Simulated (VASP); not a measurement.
# AlAs (F-43m) in VASP: single point with PBEsol

Aim: the single point of AlAs with PBEsol.

Everything below comes from runs of VASP 6.6.1. Logs are shortened: lines on timing, memory, paths and dates and some standing lists are left out, and cuts for length are marked.

**1. The cell of the first run**

It takes space group F-43m (No. 216, cubic). The conventional cell has a = 5.661 Å, b = 5.661 Å, c = 5.661 Å, α = 90.00°, β = 90.00°, γ = 90.00°. Al (site symmetry -43m) has 4 As at 2.45 Å within 3.2 Å. As (site symmetry -43m) has 4 Al at 2.45 Å within 3.2 Å.

**2. Single point, PBEsol**

INCAR reads:

```
ALGO     = Normal         # electronic algorithm
EDIFF    = 1E-6           # SCF threshold, eV
ENCUT    = 500            # plane-wave cutoff, eV
GGA      = PS             # functional
GGA_COMPAT= False        
ISIF     = 2              # what is computed and relaxed
ISMEAR   = 0              # smearing method
LASPH    = True           # aspherical terms in the spheres
LCHARG   = False          # write CHGCAR
LREAL    = False          # projectors in reciprocal space
LWAVE    = False          # write WAVECAR
NBANDS   = 11             # bands
NELM     = 120            # most SCF steps
PREC     = Accurate       # precision mode
SIGMA    = 0.01           # smearing width, eV
```

KPOINTS reads:

```
k-points
0
Gamma
  3 3 3
```

POSCAR reads:

```
AlAs
1.0
    0.0000000000      2.8304000000      2.8304000000
    2.8304000000      0.0000000000      2.8304000000
    2.8304000000      2.8304000000      0.0000000000
Al As
1 1
Direct
    0.0000000000      0.0000000000      0.0000000000
    0.2500000000      0.2500000000      0.2500000000
```

Potentials or basis: VASP PAW PBE potentials, release 64 (Al, As).

The run is started by

```bash
cat potpaw_PBE.64/Al/POTCAR potpaw_PBE.64/As/POTCAR > POTCAR
mpirun -np 1 vasp_std > vasp.out
```

OUTCAR:

```text
EDIFF = 1E-6
   ENCUT = 500
   GGA = PS
   ISIF = 2
   ISMEAR = 0
   LASPH = True
   LREAL = False
   NELM = 120
   PREC = Accurate

 ion  position               nearest neighbor table
   1  0.000  0.000  0.000-   2 2.45   2 2.45   2 2.45   2 2.45
   2  0.250  0.250  0.250-   1 2.45   1 2.45   1 2.45   1 2.45

  LATTYP: Found a face centered cubic cell.
 ALAT       =     5.6608000000

  Lattice vectors:

 A1 = (   0.0000000000,   2.8304000000,   2.8304000000)
 A2 = (   2.8304000000,   0.0000000000,   2.8304000000)
 A3 = (   2.8304000000,   2.8304000000,   0.0000000000)

Analysis of symmetry for initial positions (statically):
[... 5 lines left out ...]
 face centered cubic supercell.

 Subroutine GETGRP returns: Found 24 space group operations
 (whereof 24 operations were pure point group operations)
 out of a pool of 48 trial point group operations.

The static configuration has the point symmetry T_d .

Analysis of symmetry for dynamics (positions and initial velocities):
[... 5 lines left out ...]
 face centered cubic supercell.

 Subroutine GETGRP returns: Found 24 space group operations
 (whereof 24 operations were pure point group operations)
 out of a pool of 48 trial point group operations.

The dynamic configuration has the point symmetry T_d .

 Subroutine INISYM returns: Found 24 space group operations
 (whereof 24 operations are pure point group operations),
 and found     1 'primitive' translations

----------------------------------------------------------------------------------------

                                     Primitive cell

  volume of cell :      45.3496

  direct lattice vectors                    reciprocal lattice vectors
     0.000000000  2.830400000  2.830400000    -0.176653477  0.176653477  0.176653477
     2.830400000  0.000000000  2.830400000     0.176653477 -0.176653477  0.176653477
     2.830400000  2.830400000  0.000000000     0.176653477  0.176653477 -0.176653477

  length of vectors
     4.002790067  4.002790067  4.002790067     0.305972797  0.305972797  0.305972797

  position of ions in fractional coordinates (direct lattice)
     0.000000000  0.000000000  0.000000000
     0.250000000  0.250000000  0.250000000

  ion indices of the primitive-cell ions
   primitive index   ion index
                 1           1
                 2           2

----------------------------------------------------------------------------------------

 KPOINTS: k-points

Automatic generation of k-mesh.
 Grid dimensions read from file:
[... 42 lines left out ...]
   ENCUT  =  500.0 eV  36.75 Ry    6.06 a.u.   7.30  7.30  7.30*2*pi/ulx,y,z
   NELM   =    120;   NELMIN=  2; NELMDL= -5     # of ELM steps
   EDIFF  = 0.1E-05   stopping-criterion for ELM
   LREAL  =      F    real-space projection
   EDIFFG = 0.1E-04   stopping-criterion for IOM
   NSW    =      0    number of steps for IOM
   IBRION =     -1    ionic relax: 0-MD 1-quasi-New 2-CG
[... 8 lines left out ...]
   EMIN   =  10.00;   EMAX   =-10.00  energy-range for DOS
   EFERMI =   0.00;   METHOD = LEGACY
   ISMEAR =     0;   SIGMA  =   0.01  broadening in eV -4-tet -1-fermi 0-gaus
   EFERMI_NEDOS =   21; number of points for ismear=-14 and -15
   IALGO  =     38    algorithm
   IMIX   =      4    mixing-type and parameters
     AMIX     =   0.40;   BMIX     =  1.00
     AMIX_MAG =   1.60;   BMIX_MAG =  1.00
  volume/ion in A,a.u.               =      22.67       153.02
  Fermi-wavevector in a.u.,A,eV,Ry     =   0.918150  1.735052 11.469706  0.843000
  Thomas-Fermi vector in A             =   2.043199
   LORBIT       =      0    0 simple, 1 ext, 2 COOP (PROOUT), +10 PAW based schemes
   GGA     = PS    functional components
   LHFCALC =     F    Hartree Fock is set to
   AEXX    =    0.0000 exact exchange contribution
   IVDW    =     0    specifies the selected vdW correction
   LEPSILON=     F    determine dielectric tensor
   LRPA    =     F    only Hartree local field effects (RPA)
 non-spin polarized calculation
 Gauss-broadening in eV      SIGMA  =   0.01
  energy-cutoff  :      500.00
  volume of cell :       45.35
 maximum number of plane-waves:      1150
 NGX is ok and might be reduce to    30
   NGX = 15   NGY = 15   NGZ = 15

 number of electron       8.0000000 magnetization

 Free energy of the ion-electron system (eV)
  ---------------------------------------------------
  ext. energy  EPLUGINS =         0.00000000
  ---------------------------------------------------
  free energy    TOTEN  =        -9.61789023 eV

  energy without entropy =       -9.61789023  energy(sigma->0) =       -9.61789023

 E-fermi :   4.0134     XC(G=0):  -9.1466

 val. band max:        3.9172878293   @ k =   0.0000   0.0000   0.0000
 cond. band min:       5.7337358154   @ k =   0.3333   0.3333   0.0000
 fundamental gap:      1.8164479861
 Fermi energy:         4.0133982858

 k-point     1 :       0.0000    0.0000    0.0000
  band No.  band energies     occupation
      1      -7.9741      2.00000
      2       3.9173      2.00000
      3       3.9173      2.00000
      4       3.9173      2.00000
      5       5.8690      0.00000
      6       8.0962      0.00000
      7       8.0962      0.00000
      8       8.0962      0.00000
      9      12.5648      0.00000
     10      12.8327      0.00000
     11      12.8327      0.00000
[... 29 lines left out ...]
 k-point     4 :      -0.3333    0.3333    0.0000
  band No.  band energies     occupation
      1      -6.1017      2.00000
      2      -1.2008      2.00000
      3       0.3078      2.00000
      4       2.3497      2.00000
      5       6.3479      0.00000
      6      10.1461      0.00000
      7      11.1189      0.00000
      8      11.4267      0.00000
      9      11.7365      0.00000
     10      12.6965      0.00000
     11      18.0527      0.00000

------------------------ aborting loop because EDIFF is reached ----------------------------------------

  FORCE on cell =-STRESS in cart. coord.  units (eV):
  Direction    XX          YY          ZZ          XY          YZ          ZX
  --------------------------------------------------------------------------------------
  -------------------------------------------------------------------------------------
  Total        0.5581431      0.5581431      0.5581431      0.0000000      0.0000000      0.0000000
  in kB       19.7189003     19.7189003     19.7189003      0.0000000      0.0000000      0.0000000
  external PRESSURE =      19.7189003 kB  Pullay stress =       0.0000000 kB

 VOLUME and BASIS-vectors are now :
 -----------------------------------------------------------------------------
  energy-cutoff  :      500.00
  volume of cell :       45.35
      direct lattice vectors                 reciprocal lattice vectors
     0.000000000  2.830400000  2.830400000    -0.176653477  0.176653477  0.176653477
     2.830400000  0.000000000  2.830400000     0.176653477 -0.176653477  0.176653477
     2.830400000  2.830400000  0.000000000     0.176653477  0.176653477 -0.176653477

 POSITION                                       TOTAL-FORCE (eV/Angst)
 -----------------------------------------------------------------------------------
      0.00000      0.00000      0.00000         0.000000      0.000000      0.000000
      1.41520      1.41520      1.41520        -0.000000     -0.000000     -0.000000
 -----------------------------------------------------------------------------------
    total drift:                                0.000000      0.000000      0.000000

  FREE ENERGIE OF THE ION-ELECTRON SYSTEM (eV)
  ---------------------------------------------------
  free  energy   TOTEN  =        -9.6178902288 eV

  energy  without entropy=       -9.6178902288  energy(sigma->0) =       -9.61789023
```

OSZICAR:

```text
N       E                     dE             d eps       ncg     rms          rms(c)
DAV:   1     0.130032942226E+02    0.13003E+02   -0.30649E+03    88   0.523E+02
DAV:   2    -0.880487897552E+01   -0.21808E+02   -0.19480E+02   105   0.837E+01
DAV:   3    -0.995939822037E+01   -0.11545E+01   -0.11506E+01   103   0.191E+01
DAV:   4    -0.996941705982E+01   -0.10019E-01   -0.10018E-01   100   0.208E+00
DAV:   5    -0.996959694954E+01   -0.17989E-03   -0.17989E-03   103   0.276E-01    0.347E+00
DAV:   6    -0.968094158325E+01    0.28866E+00   -0.47691E-01    97   0.244E+00    0.198E+00
DAV:   7    -0.961892219683E+01    0.62019E-01   -0.23707E-01    94   0.184E+00    0.731E-01
DAV:   8    -0.961769933656E+01    0.12229E-02   -0.14156E-02   100   0.561E-01    0.108E-01
DAV:   9    -0.961778401924E+01   -0.84683E-04   -0.59265E-04   100   0.130E-01    0.528E-02
DAV:  10    -0.961788547569E+01   -0.10146E-03   -0.10437E-04   100   0.560E-02    0.105E-02
DAV:  11    -0.961789034966E+01   -0.48740E-05   -0.11103E-05   100   0.161E-02    0.744E-03
DAV:  12    -0.961789022877E+01    0.12089E-06   -0.32017E-06   100   0.725E-03
   1 F= -.96178902E+01 E0= -.96178902E+01  d E =-.479014E-43
```

Wall time 8.5 s (1 thread of Intel Xeon 8259CL, shared host); peak memory 0.16 GiB.

What came out:

* Free energy: -9.6179 eV
* Pressure: 2.0 GPa
* Band gap on the k mesh: 1.82 eV, indirect (least direct gap 1.95 eV)

Caveat: the k points lie up to 0.64 Å⁻¹ apart; the PAW data sets were made with another functional, which shifts forces and pressure a little. A k mesh can miss the band edges.
